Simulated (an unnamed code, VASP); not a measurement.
Two plane-wave programs on BPt

```xyz
2
Lattice="0.0000 2.2632 2.2632 2.2632 0.0000 2.2632 2.2632 2.2632 0.0000" Properties=species:S:1:pos:R:3 pbc="T T T"
B     2.2632    2.2632    2.2632
Pt    0.0000    0.0000    0.0000
```

Change from the starting cell: species swapped into the AlN type (Fm-3m, No. 225).

Alike in both runs: functional PBE; k mesh 8 × 8 × 8; occupations gaussian, width 0.1 eV; no spin polarisation.

The unnamed code relaxed the structure, and its values are those at the end. VASP's run is a single point on that final structure, the one shown.

```csv
,VASP,unnamed code
version,VASP 6.6.1,unnamed code
potentials or method,"VASP PAW PBE potentials, release 64 (B, Pt), cutoff 520 eV","scalar-relativistic, plane waves, PAW"
valence electrons in the cell,13,21
```

```csv
,VASP,unnamed code,unnamed code less VASP
gap on the k mesh at the Fermi level (eV),none,none,-
pressure (GPa),0.3,0.4,+0.13
```

A gap of «none» marks a metal or a gap that the smearing closes. With one functional, cell and mesh, what is left measures potentials, basis and numerics. VASP's potentials hold 13 valence electrons a cell and the unnamed code's 21, so a difference there can come from the potentials and not from the codes.

Neither program's run includes spin-orbit coupling.

Run times:

|  | unnamed code | VASP |
| --- | --- | --- |
| wall time | 4.4 s | not given |
| run on | 1 thread | 1 core |
| processor | Intel Xeon Platinum 8259CL (Skylake/Cascade Lake) | Intel Xeon Platinum 8481C (Sapphire Rapids) |
| launch command | `dft run input.yaml --threads 1 --pin off --max-ram 2560MiB --backend cpu --events-out ev --progress --plain --runs-dir out` | `mpirun -np 1 vasp_std > vasp.out` |

Each run was timed once on a host shared with other jobs, which can slow it. The unnamed code's time covers its whole relaxation, of 5 steps. The unnamed code was a development build.
